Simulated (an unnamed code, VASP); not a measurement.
**Two plane-wave programs on WC**

```
W C
1.0
     0.00000    0.00000    2.84708
     2.92177    0.00000    0.00000
     0.00000    5.06066    0.00000
W C
2 2
Direct
  0.00004 0.50001 0.49998
  0.00004 0.00001 0.99998
  0.49996 0.49999 0.16669
  0.49996 0.99999 0.66669
```

Change from the starting cell: all C atoms moved 0.2 Å in one direction; relaxed back.

Alike in both runs: functional PBE; k mesh 12 × 12 × 8; occupations gaussian, width 0.15 eV; no spin polarisation.

The unnamed code relaxed the structure, and its values are those at the end. VASP's run is a single point on that final structure, the one shown.

|  | VASP | unnamed code |
| --- | --- | --- |
| version | VASP 6.6.1 | unnamed code |
| potentials or method | VASP PAW PBE potentials, release 64 (W_sv, C) | scalar-relativistic, plane waves, PAW |
| plane-wave cutoff (eV) | 520 | 420 |
| valence electrons in the cell | 36 | 36 |

The unnamed code gave:

| Quantity | Value |
| --- | --- |
| gap on the k mesh at the Fermi level (eV) | none |
| pressure (GPa) | 0.0 |
| rms of the force components (eV/Å) | 0.003 |

Task: What did VASP give for the same quantities?

Result: gap on the k mesh at the Fermi level (eV): none; pressure (GPa): 1.1; rms of the force components (eV/Å): 0.003.

A gap of «none» marks a metal or a gap that the smearing closes. The unnamed code's warnings: stress scf threshold loose.

Spin-orbit coupling is off throughout.

Run times:

|  | unnamed code | VASP |
| --- | --- | --- |
| wall time | 86 s | not given |
| run on | 2 threads | 1 core |
| processor | Arm Neoverse V2 | Intel Xeon 8259CL |
| launch command | `dft run input.yaml --threads 2 --pin off --max-ram 5120MiB --backend cpu --events-out ev --progress --plain --runs-dir out` | `mpirun -np 1 vasp_std > vasp.out` |

Each run was timed once on a host shared with other jobs, which can slow it. The unnamed code's time covers its whole relaxation, of 4 steps. The unnamed code was a development build. These times show the scale of the cost.
